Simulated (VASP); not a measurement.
A run of VASP 6.6.1 is set up as follows.

File INCAR:

```
SYSTEM = As
PREC     = Accurate       ! precision mode
ENCUT    = 500            ! plane-wave cutoff, eV
EDIFF    = 1E-6           ! SCF threshold, eV
ISMEAR   = -1             ! smearing method
SIGMA    = 0.1            ! smearing width, eV
LREAL    = .False.        ! projectors in reciprocal space
LASPH    = .True.         ! aspherical terms in the spheres
NELM     = 120            ! most SCF steps
ALGO     = Normal         ! electronic algorithm
ISIF     = 2              ! what is computed and relaxed
LWAVE    = .False.        ! write WAVECAR
LCHARG   = .False.        ! write CHGCAR
GGA      = PS             ! functional
NBANDS   = 12             ! bands
GGA_COMPAT= .False.
```

Contents of KPOINTS:

```
regular mesh
0
Gamma
  15 15 8
  0 0 0
```

The input POSCAR:

```
As
1.0
    2.9307438387      0.0000000000      0.0000000000
   -1.4653719193      2.5380986163      0.0000000000
    0.0000000000      0.0000000000      4.8920621703
As
2
Direct
    0.3333333333      0.6666666667      0.2500000000
    0.6666666667      0.3333333333      0.7500000000
```

Potentials or basis: VASP PAW PBE potentials, release 64 (As).

The run is started by

```console
$ cat potpaw_PBE.64/As/POTCAR > POTCAR
$ mpirun -np 1 vasp_std > vasp.out
```

Q: Estimate the pressure.

A: 1.3 GPa.

Q: What does it give for the band gap on the k mesh?

A: Zero (bands 5 and 6 overlap by 9.35 eV).

Caveat: the PAW data sets were made with another functional, which shifts forces and pressure a little.

Time and hardware: the PBEsol single point behind this (2 atoms in its input) took 41 s (wall time) on one MPI rank of Intel Xeon 8481C. The host was shared with other jobs, which can slow a run.
